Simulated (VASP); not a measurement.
Crystal: K.

```
CELL_PARAMETERS angstrom
-1.94771 1.94771 1.83303
1.94771 -1.94771 1.83303
1.94771 1.94771 -1.83303
ATOMIC_POSITIONS crystal
K 0.00000 0.00000 0.00000
```

| Item | Value |
| --- | --- |
| Program | VASP 6.6.1 |
| Task | relaxation of cell and atoms |
| Functional | PBEsol |
| Potentials or basis | VASP PAW PBE potentials, release 64 (K_sv) |
| Cutoff | 500 eV |
| k mesh | 8 × 8 × 8 |
| Occupations | gaussian, width 0.1 eV |
| Spin | no spin polarisation |

At the start: pressure 17.5 GPa; volume 27.81 Å³/atom.

**Question.** How do energy, volume and symmetry change on relaxing?

**Answer.** Over 5 steps the energy falls by 1193.7 meV/atom and the volume is 68.42 Å³/atom (+146.0 %); space group I4/mmm (No. 139, to 0.1 Å) before and after.

Step by step:
```csv
step,energy change (eV),largest force (eV/Å),pressure (GPa),volume (Å³)
1,0.0000,0.0000,17.51,27.81
2,-0.8978,0.0000,5.22,41.93
3,-1.1543,0.0000,1.20,56.47
4,-1.1884,0.0000,0.36,63.91
5,-1.1937,0.0000,0.04,68.42
```

Final structure:
```yaml
crystal:
  lattice:
    - [-2.62329, 2.62329, 2.48560]
    - [2.62329, -2.62329, 2.48560]
    - [2.62329, 2.62329, -2.48560]
  atoms:
    - { symbol: K, position: [0.00000, 0.00000, 0.00000] }
```

Caveat: the volume moved by over 15 % at a fixed basis, so the end points are rough; the PAW data sets were made with another functional, which shifts forces and pressure a little.

The PBEsol cell relaxation behind this took 53 s of wall time on one MPI rank of AMD EPYC 7R13 (Zen 3). The command was `mpirun -np 1 vasp_std > vasp.out`. The host was shared with other jobs.
